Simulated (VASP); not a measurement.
# Li3Mg3H in VASP: single point with PBEsol

Aim: the single point of Li3Mg3H with PBEsol.

Everything below comes from runs of VASP 6.6.1. Logs are shortened: lines on timing, memory, paths and dates and some standing lists are left out, and cuts for length are marked.

## 1. The cell of the first run

The cell holds a slab with vacuum, 14 atoms: a = 6.025 Å, b = 5.724 Å, c = 22.811 Å, α = 90.00°, β = 90.00°, γ = 100.44°.

## 2. Single point, PBEsol

The input, INCAR:

```
PREC     = Accurate       # precision mode
ENCUT    = 520            # plane-wave cutoff, eV
EDIFF    = 1E-7           # SCF threshold, eV
ISMEAR   = 0              # smearing method
SIGMA    = 0.1            # smearing width, eV
LREAL    = False          # projectors in reciprocal space
LASPH    = True           # aspherical terms in the spheres
NELM     = 100            # most SCF steps
ALGO     = Normal         # electronic algorithm
ISIF     = 2              # what is computed and relaxed
LWAVE    = False          # write WAVECAR
LCHARG   = True           # write CHGCAR
LDIPOL   = True         
IDIPOL   = 3            
DIPOL    = 0.5 0.5 0.305
GGA      = PS             # functional
LELF     = True           # ELF
LVHAR    = True         
LVACPOTAV= True         
NBANDS   = 29             # bands
```

The input, KPOINTS:

```
Automatic mesh
0
Gamma
  5 5 1
```

The input, POSCAR:

```
Li3Mg3H
1.0
    6.0253439304      0.0000000000      0.0000000000
   -1.0368797563      5.6294765090      0.0000000000
    0.0000000000      0.0000000000     22.8105013686
Li Mg H
6 6 2
Direct
    0.1286395062      0.7475285953      0.1753578291
    0.6286395062      0.7475285953      0.1753578291
    0.2534479804      0.4968013262      0.2787670020
    0.7534479804      0.4968013262      0.2787670020
    0.3535206334      0.2494386221      0.3862475983
    0.8535206334      0.2494386221      0.3862475983
    0.3786395062      0.2475285953      0.1753578291
    0.8786395062      0.2475285953      0.1753578291
    0.0044038362      0.9961396828      0.2827426523
    0.5044038362      0.9961396828      0.2827426523
    0.1464402521      0.7305985905      0.3860054452
    0.6464402521      0.7305985905      0.3860054452
    0.8535206334      0.1691649793      0.4480612330
    0.8535206334      0.3297122648      0.4480612330
```

Potentials or basis: VASP PAW PBE potentials, release 64 (Li_sv, Mg, H).

Started as:

```sh
$ cat potpaw_PBE.64/Li_sv/POTCAR potpaw_PBE.64/Mg/POTCAR potpaw_PBE.64/H/POTCAR > POTCAR
$ mpirun -np 1 vasp_std > vasp.out
```

OUTCAR:

```text
PREC = Accurate
   ENCUT = 520
   EDIFF = 1E-7
   ISMEAR = 0
   LREAL = False
   LASPH = True
   NELM = 100
   ISIF = 2
   GGA = PS

 ion  position               nearest neighbor table
   1  0.129  0.748  0.175-   7 2.98   8 2.98   9 3.00
   2  0.629  0.748  0.175-   8 2.98   7 2.98  10 3.00
   3  0.253  0.497  0.279-  11 2.92   7 2.93  10 2.98   9 2.99
   4  0.753  0.497  0.279-  12 2.92   8 2.93   9 2.98  10 2.99
   5  0.354  0.249  0.386-  12 2.99  10 3.00  11 3.01
   6  0.854  0.249  0.386-  14 1.48  13 1.48  11 2.99   9 3.00  12 3.01
   7  0.379  0.248  0.175-   3 2.93   2 2.98   1 2.98  10 3.01   8 3.01   8 3.01   9 3.46
   8  0.879  0.248  0.175-   4 2.93   1 2.98   2 2.98   9 3.01   7 3.01   7 3.01  10 3.46
   9  0.004  0.996  0.283-   4 2.98   3 2.99   1 3.00   6 3.00   8 3.01  11 3.01  10 3.01  10 3.01
                            12 3.36   7 3.46
  10  0.504  0.996  0.283-   3 2.98   4 2.99   2 3.00   5 3.00   7 3.01  12 3.01   9 3.01   9 3.01
                            11 3.36   8 3.46
  11  0.146  0.731  0.386-   3 2.92   6 2.99   5 3.01   9 3.01  12 3.01  12 3.01  10 3.36
  12  0.646  0.731  0.386-   4 2.92   5 2.99   6 3.01  10 3.01  11 3.01  11 3.01   9 3.36
  13  0.854  0.169  0.448-   6 1.48
  14  0.854  0.330  0.448-   6 1.48

  Warning from LATTYP: Monoclinic adjustment (A1->A3, A2->A1, A3->A2)!
  LATTYP: Found a simple monoclinic cell.
 ALAT       =     5.7241702800
 B/A-ratio  =     3.9849445863
 C/A-ratio  =     1.0526143765
 COS(beta)  =    -0.1811406205

  Lattice vectors:

 A1 = (  -1.0368797563,   5.6294765090,   0.0000000000)
 A2 = (   0.0000000000,   0.0000000000,  22.8105013686)
 A3 = (   6.0253439304,   0.0000000000,   0.0000000000)

Analysis of symmetry for initial positions (statically):
=====================================================================
 Subroutine PRICEL returns:
 Original cell was already a primitive cell.

 Routine SETGRP: Setting up the symmetry group for a
 simple monoclinic supercell.

 Subroutine GETGRP returns: Found  1 space group operations
 (whereof  1 operations were pure point group operations)
 out of a pool of  4 trial point group operations.

The static configuration has the point symmetry C_1 .

Analysis of symmetry for dynamics (positions and initial velocities):
=====================================================================
 Subroutine PRICEL returns:
 Original cell was already a primitive cell.

 Routine SETGRP: Setting up the symmetry group for a
 simple monoclinic supercell.

 Subroutine GETGRP returns: Found  1 space group operations
 (whereof  1 operations were pure point group operations)
 out of a pool of  4 trial point group operations.

The dynamic configuration has the point symmetry C_1 .

 Subroutine INISYM returns: Found  1 space group operations
 (whereof  1 operations are pure point group operations),
 and found     1 'primitive' translations

----------------------------------------------------------------------------------------

                                     Primitive cell

  volume of cell :     773.7215

  direct lattice vectors                    reciprocal lattice vectors
     6.025343930  0.000000000  0.000000000     0.165965630  0.030568811  0.000000000
    -1.036879756  5.629476509  0.000000000     0.000000000  0.177636410  0.000000000
     0.000000000  0.000000000 22.810501369     0.000000000  0.000000000  0.043839457

  length of vectors
     6.025343930  5.724170280 22.810501369     0.168757348  0.177636410  0.043839457

  position of ions in fractional coordinates (direct lattice)
     0.128639506  0.747528595  0.175357829
     0.628639506  0.747528595  0.175357829
     0.253447980  0.496801326  0.278767002
     0.753447980  0.496801326  0.278767002
     0.353520633  0.249438622  0.386247598
     0.853520633  0.249438622  0.386247598
     0.378639506  0.247528595  0.175357829
     0.878639506  0.247528595  0.175357829
     0.004403836  0.996139683  0.282742652
     0.504403836  0.996139683  0.282742652
     0.146440252  0.730598591  0.386005445
     0.646440252  0.730598591  0.386005445
     0.853520633  0.169164979  0.448061233
     0.853520633  0.329712265  0.448061233

  ion indices of the primitive-cell ions
   primitive index   ion index
                 1           1
                 2           2
[... 36 lines left out ...]

 Found     13 irreducible k-points:

 Following reciprocal coordinates:
            Coordinates               Weight
  0.000000  0.000000  0.000000      1.000000
  0.200000  0.000000  0.000000      2.000000
  0.400000  0.000000  0.000000      2.000000
  0.000000  0.200000  0.000000      2.000000
  0.200000  0.200000  0.000000      2.000000
  0.400000  0.200000  0.000000      2.000000
 -0.400000  0.200000  0.000000      2.000000
 -0.200000  0.200000  0.000000      2.000000
  0.000000  0.400000  0.000000      2.000000
  0.200000  0.400000  0.000000      2.000000
  0.400000  0.400000  0.000000      2.000000
 -0.400000  0.400000  0.000000      2.000000
 -0.200000  0.400000  0.000000      2.000000
   k-points           NKPTS =     13   k-points in BZ     NKDIM =     13   number of bands    NBANDS=     29
   number of dos      NEDOS =    301   number of ions     NIONS =     14
   total plane-waves  NPLWV = 414720
   dimension x,y,z NGX =    48 NGY =   48 NGZ =  180
   dimension x,y,z NGXF=    96 NGYF=   96 NGZF=  360
   ions per type =               6   6   2
   NGX,Y,Z   is equivalent  to a cutoff of  13.24, 13.94, 13.12 a.u.
   NGXF,Y,Z  is equivalent  to a cutoff of  26.49, 27.88, 26.24 a.u.
 SYSTEM =  unknown system
   PREC   = accura    normal or accurate (medium, high low for compatibility)
   ISTART =      0    job   : 0-new  1-cont  2-samecut
   ICHARG =      2    charge: 1-file 2-atom 10-const
   ISPIN  =      1    spin polarized calculation?
   LNONCOLLINEAR =      F non collinear calculations
   LSORBIT =      F    spin-orbit coupling
   LASPH  =      T    aspherical Exc in radial PAW
   ENCUT  =  520.0 eV  38.22 Ry    6.18 a.u.  11.20 10.64 42.41*2*pi/ulx,y,z
   NELM   =    100;   NELMIN=  2; NELMDL= -5     # of ELM steps
   EDIFF  = 0.1E-06   stopping-criterion for ELM
   LREAL  =      F    real-space projection
   EDIFFG = 0.1E-05   stopping-criterion for IOM
   NSW    =      0    number of steps for IOM
   IBRION =     -1    ionic relax: 0-MD 1-quasi-New 2-CG
   NFREE  =      0    steps in history (QN), initial steepest desc. (CG)
   ISIF   =      2    stress and relaxation
   ISYM   =      2    0-nonsym 1-usesym 2-fastsym
   POTIM  = 0.5000    time-step for ionic-motion
   TEBEG  =    0.0;   TEEND  =   0.0 temperature during run
   PSTRESS=    0.0 pullay stress
   NELECT =      32.0000    total number of electrons
   NUPDOWN=      -1.0000    fix difference up-down
   EMIN   =  10.00;   EMAX   =-10.00  energy-range for DOS
   EFERMI =   0.00;   METHOD = LEGACY
   ISMEAR =     0;   SIGMA  =   0.10  broadening in eV -4-tet -1-fermi 0-gaus
   EFERMI_NEDOS =   21; number of points for ismear=-14 and -15
   IALGO  =     38    algorithm
   IMIX   =      4    mixing-type and parameters
     AMIX     =   0.40;   BMIX     =  1.00
     AMIX_MAG =   1.60;   BMIX_MAG =  1.00
  volume/ion in A,a.u.               =      55.27       372.95
  Fermi-wavevector in a.u.,A,eV,Ry     =   0.566148  1.069864  4.360987  0.320523
  Thomas-Fermi vector in A             =   1.604423
   LORBIT       =      0    0 simple, 1 ext, 2 COOP (PROOUT), +10 PAW based schemes
   GGA     = PS    functional components
   LHFCALC =     F    Hartree Fock is set to
   AEXX    =    0.0000 exact exchange contribution
   IVDW    =     0    specifies the selected vdW correction
   LEPSILON=     F    determine dielectric tensor
   LRPA    =     F    only Hartree local field effects (RPA)
 non-spin polarized calculation
 Gauss-broadening in eV      SIGMA  =   0.10
  energy-cutoff  :      520.00
  volume of cell :      773.72
 maximum number of plane-waves:     20877
 NGX is ok and might be reduce to    48

 dipolmoment           0.000000      0.000000      0.008176 electrons x Angstroem

 number of electron      32.0000011 magnetization

 dipolmoment           0.000000      0.000000     -0.031018 electrons x Angstroem

 Free energy of the ion-electron system (eV)
  ---------------------------------------------------
  ext. energy  EPLUGINS =         0.00000000
  ---------------------------------------------------
  free energy    TOTEN  =       -25.70214559 eV

  energy without entropy =      -25.65784163  energy(sigma->0) =      -25.67999361

 E-fermi :  -1.7874     XC(G=0):  -3.3502

 val. band max:       -1.8007320837   @ k =   0.2000   0.2000   0.0000
 cond. band min:      -1.7690195639   @ k =   0.4000   0.0000   0.0000
 fundamental gap:      0.0317125198
 Fermi energy:        -1.7873758260

 k-point     1 :       0.0000    0.0000    0.0000
  band No.  band energies     occupation
      1     -47.9959      2.00000
      2     -47.8751      2.00000
      3     -47.8485      2.00000
      4     -47.4691      2.00000
      5     -47.4350      2.00000
      6     -47.2535      2.00000
[... 392 lines left out ...]
     27       1.6540      0.00000
     28       2.1146      0.00000
 [bands above 28 left out]

------------------------ aborting loop because EDIFF is reached ----------------------------------------

  FORCE on cell =-STRESS in cart. coord.  units (eV):
  Direction    XX          YY          ZZ          XY          YZ          ZX
  --------------------------------------------------------------------------------------
  -------------------------------------------------------------------------------------
  Total       -1.3689839     -1.3092992      3.5031579      1.1413842     -0.2154719     -0.0292979
  in kB       -2.8348119     -2.7112203      7.2541347      2.3635116     -0.4461865     -0.0606683
  external PRESSURE =       0.5693675 kB  Pullay stress =       0.0000000 kB

 VOLUME and BASIS-vectors are now :
 -----------------------------------------------------------------------------
  energy-cutoff  :      520.00
  volume of cell :      773.72
      direct lattice vectors                 reciprocal lattice vectors
     6.025343930  0.000000000  0.000000000     0.165965630  0.030568811  0.000000000
    -1.036879756  5.629476509  0.000000000     0.000000000  0.177636410  0.000000000
     0.000000000  0.000000000 22.810501369     0.000000000  0.000000000  0.043839457

 POSITION                                       TOTAL-FORCE (eV/Angst)
 -----------------------------------------------------------------------------------
      0.00000      4.20819      4.00000         0.049334     -0.006418     -0.001923
      3.01267      4.20819      4.00000         0.033340     -0.012540     -0.006019
      1.01199      2.79673      6.35882        -0.000344     -0.001038      0.029588
      4.02466      2.79673      6.35882         0.017258     -0.032024      0.009149
      1.87145      1.40421      8.81050        -0.003207     -0.007977     -0.008830
      4.88412      1.40421      8.81050        -0.009393      0.038345     -2.540707
      2.02478      1.39346      4.00000        -0.045206      0.025489     -0.036746
      5.03745      1.39346      4.00000        -0.039603      0.041495     -0.014048
     -1.00634      5.60774      6.44950        -0.006590      0.015565      0.020542
      2.00633      5.60774      6.44950        -0.002875     -0.012023      0.006455
      0.12481      4.11289      8.80498        -0.086632     -0.063388     -0.007600
      3.13748      4.11289      8.80498         0.108201      0.055310      0.050734
      4.96735      0.95231     10.22050        -0.296787      1.292758      1.261523
      4.80088      1.85611     10.22050         0.282504     -1.333554      1.237882
 -----------------------------------------------------------------------------------
    total drift:                                0.000104      0.001142     -0.004861

  FREE ENERGIE OF THE ION-ELECTRON SYSTEM (eV)
  ---------------------------------------------------
  free  energy   TOTEN  =       -25.7021455920 eV

  energy  without entropy=      -25.6578416275  energy(sigma->0) =      -25.67999361

 vacuum level on the upper side and lower side of the slab         1.766         1.931
```

Run time: 11 min. Hardware: 1 thread of AMD EPYC 7R13 (Zen 3), shared host; peak memory 0.94 GiB.

Results:

```yaml
Free_energy: -25.7021 eV
Largest_force: 2.541 eV/Å
Band_gap_on_the_k_mesh: zero (bands 16 and 17 overlap by 0.28 eV)
```

Forces in eV/Å, atoms in the order of the input:
```
Li   0.049 -0.006 -0.002
Li   0.033 -0.013 -0.006
Li   0.000 -0.001  0.030
Li   0.017 -0.032  0.009
Li  -0.003 -0.008 -0.009
Li  -0.009  0.038 -2.541
Mg  -0.045  0.025 -0.037
Mg  -0.040  0.041 -0.014
Mg  -0.007  0.016  0.021
Mg  -0.003 -0.012  0.006
Mg  -0.087 -0.063 -0.008
Mg   0.108  0.055  0.051
H   -0.297  1.293  1.262
H    0.283 -1.334  1.238
```

Levels at points of the mesh, in eV from the Fermi level:
```tsv
k point	band 14	band 15	band 16	band 17	band 18	band 19
(0.00, 0.00, 0.00)	-0.80	-0.39	-0.26	-0.17	0.13	1.00
```

Caveat: the cutoff is under 1.25 times the usual one of these potentials, so pressure, stress and relaxed cells hold a basis-set (Pulay) error; the PAW data sets were made with another functional, which shifts forces and pressure a little.

The gap in the log of VASP goes by the Fermi energy; the results here count the filled bands.